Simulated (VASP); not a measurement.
Input of a VASP 6.6.1 run:

File INCAR:

```
  PREC = Accurate
  ENCUT = 400
  EDIFF = 1E-6
  ISMEAR = 0
  SIGMA = 0.04
  LREAL = False
  LASPH = True
  NELM = 120
  ALGO = Normal
  ISIF = 2
  LWAVE = False
  LCHARG = True
  LDIPOL = True
  IDIPOL = 3
  DIPOL = 0.5 0.5 0.377
  GGA = PS
  IVDW = 13
  LELF = True
  LVHAR = True
  LVACPOTAV = True
  NBANDS = 20
  GGA_COMPAT = False
  NELMDL = -8
```

File KPOINTS:

```
Automatic mesh
0
Gamma
  12 12 1
```

POSCAR

```
MoS2
1.0
    3.1251687922      0.0000000000      0.0000000000
   -1.5625843961      2.7064755652      0.0000000000
    0.0000000000      0.0000000000     24.4600000000
S Mo
2 1
Direct
    0.6666666667      0.3333333333      0.3135907387
    0.6666666667      0.3333333333      0.4412108060
    0.3333333333      0.6666666667      0.3773884989
```

Potentials or basis: VASP PAW PBE potentials, release 64 (S, Mo_sv).

The run is started by

```bash
$ cat potpaw_PBE.64/S/POTCAR potpaw_PBE.64/Mo_sv/POTCAR > POTCAR
$ mpirun -np 1 vasp_std > vasp.out
```

Q: Predict the band gap on the k mesh.

A: 1.87 eV, direct.

Q: What does it give for the dispersion energy per atom?

A: -0.172 eV.

Forces in eV/Å, atoms in the order of the input:
```
S    0.000  0.000 -0.015
S    0.000  0.000  0.005
Mo   0.000  0.000  0.010
```

Caveat: the PAW data sets were made with another functional, which shifts forces and pressure a little.

The PBEsol+D4 single point behind this (3 atoms in its input) needed 63 s (wall time) on one MPI rank of Intel Xeon Platinum 8375C (Ice Lake). The host was shared with other jobs.
